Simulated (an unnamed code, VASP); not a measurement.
**One calculation of SnO2, two programs**

```
Sn O
1.0
     0.00000    0.00000   -3.20071
    -4.75982    0.00000    0.00000
    -1.98342    9.52012    0.00000
Sn O
4 8
Cartesian
  -2.3799 9.0584 -1.6004
  -2.3799 4.2983 -1.6004
  0.0000 1.9183 -3.2007
  0.0000 6.6784 -3.2007
  -3.3040 8.1347 0.0000
  -3.3040 3.3747 0.0000
  -0.9241 7.6020 -1.6004
  -0.9241 2.8420 -1.6004
  -3.8358 0.9947 -1.6004
  -3.8358 5.7547 -1.6004
  -1.4558 0.4619 -3.2007
  -1.4558 5.2220 -3.2007
```

Alike in both runs: task single point; functional r2SCAN; k mesh 8 × 6 × 3; occupations gaussian, width 0.05 eV; no spin polarisation.

|  | VASP | unnamed code |
| --- | --- | --- |
| version | VASP 6.6.1 | unnamed code |
| potentials or method | VASP PAW PBE potentials, release 64 (Sn_d, O) | scalar-relativistic, plane waves, PAW |
| plane-wave cutoff (eV) | 520 | 500 |
| valence electrons in the cell | 104 | 104 |

```csv
,VASP,unnamed code,unnamed code less VASP
gap on the k mesh at the Fermi level (eV),none,none,-
pressure (GPa),12.3,11.0,-1.28
"traceless stress, the component that is largest in VASP (GPa)",19.39,19.42,+0.033
rms of the force components (eV/Å),2.397,2.384,-0.0121
```

VASP's potentials were made for PBE, not for r2SCAN. Atom by atom the forces differ by 0.042 eV/Å (rms over components). A gap of «none» marks a metal or a gap that the smearing closes. The functional is the same, so the differences come from potentials, cutoffs and numerics.

Cost of the runs:

- unnamed code: 24 s of wall time on 2 threads of an Intel Xeon 6975P-C (Granite Rapids), started by `dft run input.yaml --threads 2 --pin off --max-ram 5120MiB --backend cpu --events-out ev --progress --plain --runs-dir out`.

Each time is that of a single run on a shared host, so it is rough. A time includes anything else that the run computed. The unnamed code was a development build.
